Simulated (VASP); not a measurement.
# B (P6/mmm) in VASP: notebook, part 2 of 2

VASP 6.6.1.

## (4) Relaxation of cell and atoms, LDA

This run uses another cell than the first one, of 6.55 Å³/atom, 0.907 times its volume.

INCAR reads:

```
PREC = Accurate
ENCUT = 600
EDIFF = 1E-6
ISMEAR = -1
SIGMA = 0.1
LREAL = F
LASPH = T
NELM = 60
ALGO = Normal
ISIF = 3
LWAVE = F
LCHARG = F
IBRION = 2
NSW = 80
EDIFFG = -0.01
```

KPOINTS reads:

```
regular mesh
0
Gamma
  11 11 15
```

POSCAR reads:

```
B
1.0
    3.3333482670      0.0000000000      0.0000000000
   -1.6666741335      2.8867642789      0.0000000000
    0.0000000000      0.0000000000      2.0433424877
B
3
Direct
    0.0000000000      0.0000000000      0.0000000000
    0.3333333333      0.6666666667      0.5000000000
    0.6666666667      0.3333333333      0.5000000000
```

Potentials or basis: VASP PAW LDA potentials, release 64 (B).

On the command line:

```
> cat potpaw_LDA.64/B/POTCAR > POTCAR
> mpirun -np 1 vasp_std > vasp.out
```

OUTCAR:

```text
PREC = Accurate
   ENCUT = 600
   EDIFF = 1E-6
   ISMEAR = -1
   LREAL = F
   LASPH = T
   NELM = 60
   ISIF = 3
   IBRION = 2
   NSW = 80
   EDIFFG = -0.01

 ion  position               nearest neighbor table
   1  0.000  0.000  0.000-
   2  0.333  0.667  0.500-   3 1.92   3 1.92   3 1.92
   3  0.667  0.333  0.500-   2 1.92   2 1.92   2 1.92

  LATTYP: Found a hexagonal cell.
 ALAT       =     3.3333482670
 C/A-ratio  =     0.6130000000

  Lattice vectors:

 A1 = (   3.3333482670,   0.0000000000,   0.0000000000)
 A2 = (  -1.6666741335,   2.8867642789,   0.0000000000)
 A3 = (   0.0000000000,   0.0000000000,   2.0433424877)

Analysis of symmetry for initial positions (statically):
=====================================================================
 Subroutine PRICEL returns:
 Original cell was already a primitive cell.

 Routine SETGRP: Setting up the symmetry group for a
 hexagonal supercell.

 Subroutine GETGRP returns: Found 24 space group operations
 (whereof 24 operations were pure point group operations)
 out of a pool of 24 trial point group operations.

The static configuration has the point symmetry D_6h.

Analysis of symmetry for dynamics (positions and initial velocities):
=====================================================================
 Subroutine PRICEL returns:
 Original cell was already a primitive cell.

 Routine SETGRP: Setting up the symmetry group for a
 hexagonal supercell.

 Subroutine GETGRP returns: Found 24 space group operations
 (whereof 24 operations were pure point group operations)
 out of a pool of 24 trial point group operations.

The dynamic configuration has the point symmetry D_6h.

 Subroutine INISYM returns: Found 24 space group operations
 (whereof 24 operations are pure point group operations),
 and found     1 'primitive' translations

----------------------------------------------------------------------------------------

                                     Primitive cell

[... 95 lines left out ...]
   NSW    =     80    number of steps for IOM
   IBRION =      2    ionic relax: 0-MD 1-quasi-New 2-CG
   NFREE  =      1    steps in history (QN), initial steepest desc. (CG)
   ISIF   =      3    stress and relaxation
   ISYM   =      2    0-nonsym 1-usesym 2-fastsym
   POTIM  = 0.5000    time-step for ionic-motion
   TEBEG  =    0.0;   TEEND  =   0.0 temperature during run
   PSTRESS=    0.0 pullay stress
   NELECT =       9.0000    total number of electrons
   NUPDOWN=      -1.0000    fix difference up-down
   EMIN   =  10.00;   EMAX   =-10.00  energy-range for DOS
   EFERMI =   0.00;   METHOD = LEGACY
   ISMEAR =    -1;   SIGMA  =   0.10  broadening in eV -4-tet -1-fermi 0-gaus
   EFERMI_NEDOS =   21; number of points for ismear=-14 and -15
   IALGO  =     38    algorithm
   IMIX   =      4    mixing-type and parameters
     AMIX     =   0.40;   BMIX     =  1.00
     AMIX_MAG =   1.60;   BMIX_MAG =  1.00
  volume/ion in A,a.u.               =       6.55        44.23
  Fermi-wavevector in a.u.,A,eV,Ry     =   1.261667  2.384204 21.657789  1.591803
  Thomas-Fermi vector in A             =   2.395114
   LORBIT       =      0    0 simple, 1 ext, 2 COOP (PROOUT), +10 PAW based schemes
   GGA     = CA    functional components
   LHFCALC =     F    Hartree Fock is set to
   AEXX    =    0.0000 exact exchange contribution
   IVDW    =     0    specifies the selected vdW correction
   LEPSILON=     F    determine dielectric tensor
   LRPA    =     F    only Hartree local field effects (RPA)
 conjugate gradient relaxation of ions
 non-spin polarized calculation
  energy-cutoff  :      600.00
  volume of cell :       19.66
 maximum number of plane-waves:       686
 NGX is ok and might be reduce to    28
   NGX = 13   NGY = 13   NGZ =  9

--------------------------------------- Ionic step        1  -------------------------------------------

 number of electron       9.0000000 magnetization

 Free energy of the ion-electron system (eV)
  ---------------------------------------------------
  ext. energy  EPLUGINS =         0.00000000
  ---------------------------------------------------
  free energy    TOTEN  =       -17.42972523 eV

  energy without entropy =      -17.40756415  energy(sigma->0) =      -17.41864469

 E-fermi :   9.2012     XC(G=0): -12.5878

 val. band max:        9.1758733137   @ k =   0.1818   0.1818   0.2000
 cond. band min:       9.2216957013   @ k =   0.1818   0.0909   0.3333
 fundamental gap:      0.0458223876
 Fermi energy:         9.2012465108

 k-point     1 :       0.0000    0.0000    0.0000
  band No.  band energies     occupation
      1      -8.3655      2.00000
      2       4.8913      2.00000
      3       4.8913      2.00000
      4       4.9280      2.00000
      5       4.9280      2.00000
      6       9.1288      1.34733
      7       9.6346      0.02590
      8      16.3428      0.00000
[... 437 lines left out ...]
--------------------------------------- Ionic step        6  -------------------------------------------

 number of electron       9.0000000 magnetization

 Free energy of the ion-electron system (eV)
  ---------------------------------------------------
  ext. energy  EPLUGINS =         0.00000000
  ---------------------------------------------------
  free energy    TOTEN  =       -17.56097408 eV

  energy without entropy =      -17.54023950  energy(sigma->0) =      -17.55060679

 E-fermi :  10.4127     XC(G=0): -12.9795

 val. band max:       10.3863234075   @ k =   0.1818   0.0909   0.1333
 cond. band min:      10.4171339866   @ k =   0.0000   0.0000   0.4667
 fundamental gap:      0.0308105791
 Fermi energy:        10.4127007671

 k-point     1 :       0.0000    0.0000    0.0000
  band No.  band energies     occupation
      1      -8.2987      2.00000
      2       5.7520      2.00000
      3       5.7520      2.00000
      4       5.8353      2.00000
      5       5.8353      2.00000
      6      11.2573      0.00043
      7      11.7813      0.00000
      8      17.0679      0.00000
[... 283 lines left out ...]
  FREE ENERGIE OF THE ION-ELECTRON SYSTEM (eV)
  ---------------------------------------------------
  free  energy   TOTEN  =       -17.5609740763 eV

  energy  without entropy=      -17.5402395018  energy(sigma->0) =      -17.55060679

 reached required accuracy - stopping structural energy minimisation
```

CONTCAR:

```text
B
   1.00000000000000
     3.2002189582209901   -0.0000000000000000    0.0000000000000000
    -1.6001094791104951    2.7714709155070847    0.0000000000000000
    -0.0000000000000000   -0.0000000000000000    2.0150904185865421
  B
     3
Direct
     0.0000000000000000    0.0000000000000000    0.0000000000000000
     0.3333333332999970    0.6666666667000030    0.5000000000000000
     0.6666666667000030    0.3333333332999970    0.5000000000000000

  0.00000000E+00  0.00000000E+00  0.00000000E+00
  0.00000000E+00  0.00000000E+00  0.00000000E+00
  0.00000000E+00  0.00000000E+00  0.00000000E+00
```

Wall time 27 s (1 thread of Intel Xeon Platinum 8559C (Emerald Rapids), shared host); peak memory 0.13 GiB.

What came out:

| Item | Value |
| --- | --- |
| Free energy | -17.5610 eV |
| Relaxed volume | 5.96 Å³/atom |
| Relaxed cell | a = 3.200 Å, b = 3.200 Å, c = 2.015 Å, α = 90.00°, β = 90.00°, γ = 120.00° |
| Space group after relaxing (to 0.05 Å) | P6/mmm (No. 191) |
| Energy gained by relaxing | 43.7 meV/atom |
| Ionic steps | 6 |
| Pressure after relaxing | 0.0 GPa |

The path:
```csv
step,energy change (eV),largest force (eV/Å),pressure (GPa),volume (Å³)
1,0.0000,0.0000,-20.38,19.66
2,-0.1200,0.0000,6.84,17.38
3,-0.1291,0.0000,0.23,17.82
4,-0.1290,0.0000,-0.27,17.85
5,-0.1300,0.0000,-0.25,17.86
6,-0.1312,0.0000,-0.05,17.87
```

Final structure:
```yaml
crystal:
  lattice:
    - [3.20022, 0.00000, 0.00000]
    - [-1.60011, 2.77147, 0.00000]
    - [0.00000, 0.00000, 2.01509]
  atoms:
    - { symbol: B, position: [0.00000, 0.00000, 0.00000] }
    - { symbol: B, position: [0.33333, 0.66667, 0.50000] }
    - { symbol: B, position: [0.66667, 0.33333, 0.50000] }
```

Levels at points of the mesh, in eV from the Fermi level:
```
           k point  band 1  band 2  band 3  band 4  band 5  band 6  band 7  band 8
(0.00, 0.00, 0.00)  -18.71   -4.66   -4.66   -4.58   -4.58    0.84    1.37    6.66
```

## (5) The runs side by side

```csv
task,cell,k mesh,cutoff (eV),gap on the mesh (eV),pressure (GPa)
single point,"a = 2.940, b = 2.940, c = 2.895 Å, angles 90.0, 90.0, 120.0°, 3 atoms",14 × 14 × 13,520,none,-22.4
single point,"a = 2.831, b = 2.831, c = 2.788 Å, angles 90.0, 90.0, 120.0°, 3 atoms",17 × 17 × 15,520,none,0.3
relaxation of cell and atoms,"relaxed from a = 3.333, b = 3.333, c = 2.043 Å, angles 90.0, 90.0, 120.0°, 3 atoms",11 × 11 × 15,600,none,0.0
```

Alike in all rows: level LDA; potentials or basis VASP PAW LDA potentials, release 64 (B); no spin polarisation; smearing fermi-dirac 0.1 eV.

Absolute energies hang on the potentials; compare differences alone.
